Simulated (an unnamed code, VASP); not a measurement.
# One calculation of TaN, two programs

File INCAR:

```
  PREC = Accurate
  ENCUT = 600
  EDIFF = 1E-6
  ISMEAR = 0
  SIGMA = 0.15
  LREAL = False
  LASPH = True
  NELM = 120
  ALGO = Normal
  ISIF = 2
  LWAVE = False
  LCHARG = False
  GGA = CA
  NBANDS = 16
  GGA_COMPAT = False
```

KPOINTS

```
regular mesh
0
Gamma
  18 18 18
```

File POSCAR:

```
TaN
1.0
    0.0000000000      2.1557928146      2.1557928146
    2.1557928146      0.0000000000      2.1557928146
    2.1557928146      2.1557928146      0.0000000000
Ta N
1 1
Direct
    0.5000000000      0.5000000000      0.5000000000
    0.0000000000      0.0000000000      0.0000000000
```

Input for the unnamed code:

```yaml
crystal:
  lattice:
    - [0.0, 2.1557928146, 2.1557928146]
    - [2.1557928146, 0.0, 2.1557928146]
    - [2.1557928146, 2.1557928146, 0.0]
  atoms:
    - { symbol: Ta, position: [0.5, 0.5, 0.5] }
    - { symbol: "N", position: [0.0, 0.0, 0.0] }
basis:
  ecutwfc: 520.0
kpoints:
  mp_grid: { grid: [18, 18, 18] }
hamiltonian:
  xc: lda
  pseudopotentials: { kind: paw, paw: { folder: soft_1 } }
scf:
  occupations: { method: gaussian, width: 0.15 }
output:
  forces: true
  stress: true
  eigenvalues: true
```

Change from the starting cell: mode 4 frozen in at +0.000 Å, equal normal strain along x, y and z -0.0083.

Alike in both runs: task single point; functional LDA; k mesh 18 × 18 × 18; occupations gaussian, width 0.15 eV; no spin polarisation.

```csv
,VASP,unnamed code
version,VASP 6.6.1,unnamed code
potentials or method,"VASP PAW LDA potentials, release 64 (Ta_sv_GW, N), cutoff 600 eV","scalar-relativistic, plane waves, PAW"
valence electrons in the cell,18,18
```

|  | VASP | unnamed code | unnamed code less VASP |
| --- | --- | --- | --- |
| gap on the k mesh at the Fermi level (eV) | none | none | - |
| pressure (GPa) | 11.5 | 9.9 | -1.59 |

LDA's correlation is that of Perdew and Zunger in VASP and of Perdew and Wang (1992) in the unnamed code. A gap of «none» marks a metal or a gap that the smearing closes.

Spin-orbit coupling is off throughout.

Run times:

|  | unnamed code | VASP |
| --- | --- | --- |
| wall time | 5 s | not given |
| run on | 1 thread | 1 core |
| processor | AMD EPYC 7R43 (Zen 3) | Intel Xeon Platinum 8559C (Emerald Rapids) |
| launch command | `dft run input.yaml --threads 1 --pin off --max-ram 2048MiB --backend cpu --events-out ev --progress --plain --runs-dir out` | `mpirun -np 1 vasp_std > vasp.out` |

Each time is that of a single run on a host shared with other jobs, which can slow it. A time includes anything else that the run computed. The unnamed code was a development build.
